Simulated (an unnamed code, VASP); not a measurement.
# Two plane-wave programs on As2Pt

Contents of INCAR:

```
SYSTEM = As2Pt
  PREC = Accurate
  ENCUT = 500
  EDIFF = 1E-6
  ISMEAR = 0
  SIGMA = 0.01
  LREAL = .FALSE.
  LASPH = .TRUE.
  NELM = 120
  ALGO = Normal
  ISIF = 2
  LWAVE = .FALSE.
  LCHARG = .FALSE.
  GGA = PE
  NBANDS = 52
  GGA_COMPAT = .FALSE.
```

File KPOINTS:

```
regular mesh
0
G
  4 4 4
  0 0 0
```

Contents of POSCAR:

```
As2Pt
1.0
    6.0575651785      0.0000000000      0.0000000000
    0.0000000000      6.0575651785      0.0000000000
    0.0000000000      0.0000000000      6.0575651785
As Pt
8 4
Direct
    0.3835127539      0.3835127539      0.3835127539
    0.1164872461      0.6164872461      0.8835127539
    0.8835127539      0.1164872461      0.6164872461
    0.6164872461      0.8835127539      0.1164872461
    0.6164872461      0.6164872461      0.6164872461
    0.8835127539      0.3835127539      0.1164872461
    0.1164872461      0.8835127539      0.3835127539
    0.3835127539      0.1164872461      0.8835127539
    0.0000000000      0.0000000000      0.0000000000
    0.5000000000      0.0000000000      0.5000000000
    0.5000000000      0.5000000000      0.0000000000
    0.0000000000      0.5000000000      0.5000000000
```

Input for the unnamed code:

```yaml
crystal:
  lattice:
    - [6.0575651785, 0.0, 0.0]
    - [0.0, 6.0575651785, 0.0]
    - [0.0, 0.0, 6.0575651785]
  atoms:
    - { symbol: As, position: [0.3835127539, 0.3835127539, 0.3835127539] }
    - { symbol: As, position: [0.1164872461, 0.6164872461, 0.8835127539] }
    - { symbol: As, position: [0.8835127539, 0.1164872461, 0.6164872461] }
    - { symbol: As, position: [0.6164872461, 0.8835127539, 0.1164872461] }
    - { symbol: As, position: [0.6164872461, 0.6164872461, 0.6164872461] }
    - { symbol: As, position: [0.8835127539, 0.3835127539, 0.1164872461] }
    - { symbol: As, position: [0.1164872461, 0.8835127539, 0.3835127539] }
    - { symbol: As, position: [0.3835127539, 0.1164872461, 0.8835127539] }
    - { symbol: Pt, position: [0.0, 0.0, 0.0] }
    - { symbol: Pt, position: [0.5, 0.0, 0.5] }
    - { symbol: Pt, position: [0.5, 0.5, 0.0] }
    - { symbol: Pt, position: [0.0, 0.5, 0.5] }
kpoints:
  mp_grid: { grid: [4, 4, 4] }
hamiltonian:
  xc: pbe
scf:
  occupations: { method: fixed }
  n_extra_bands: 7
output:
  forces: true
  stress: true
  eigenvalues: true
```

Alike in both runs: task single point; functional PBE; k mesh 4 × 4 × 4; no spin polarisation.

|  | VASP | unnamed code |
| --- | --- | --- |
| version | VASP 6.6.1 | unnamed code |
| potentials or method | VASP PAW PBE potentials, release 64 (As, Pt) | plane waves, PAW |
| plane-wave cutoff (eV) | 500 | 420 |
| occupations | gaussian, width 0.01 eV | fixed |
| valence electrons in the cell | 80 | 192 |

```tsv
	VASP	unnamed code	unnamed code less VASP
gap on the k mesh at the Fermi level (eV)	0.33	0.34	+0.009
pressure (GPa)	0.0	0.0	-0.03
rms of the force components (eV/Å)	0.015	0.000	-0.0153
```

Atom by atom the forces differ by 0.016 eV/Å (rms over components). VASP's potentials hold 80 valence electrons a cell and the unnamed code's 192, so a difference there can come from the potentials and not from the codes.

Spin-orbit coupling is off throughout.

Cost of the runs:

|  | unnamed code | VASP |
| --- | --- | --- |
| wall time | 6.4 s | not given |
| run on | 2 threads | 1 core |
| processor | Arm Neoverse V2 | virtual AMD Turin |
| launch command | `dft run input.yaml --threads 2 --pin off --max-ram 3686MiB --backend cpu --events-out ev --progress --plain --runs-dir out` | `mpirun -np 1 vasp_std > vasp.out` |

Each time is that of a single run on a host shared with other jobs, which can slow it. A time includes anything else that the run computed. The unnamed code was a development build.
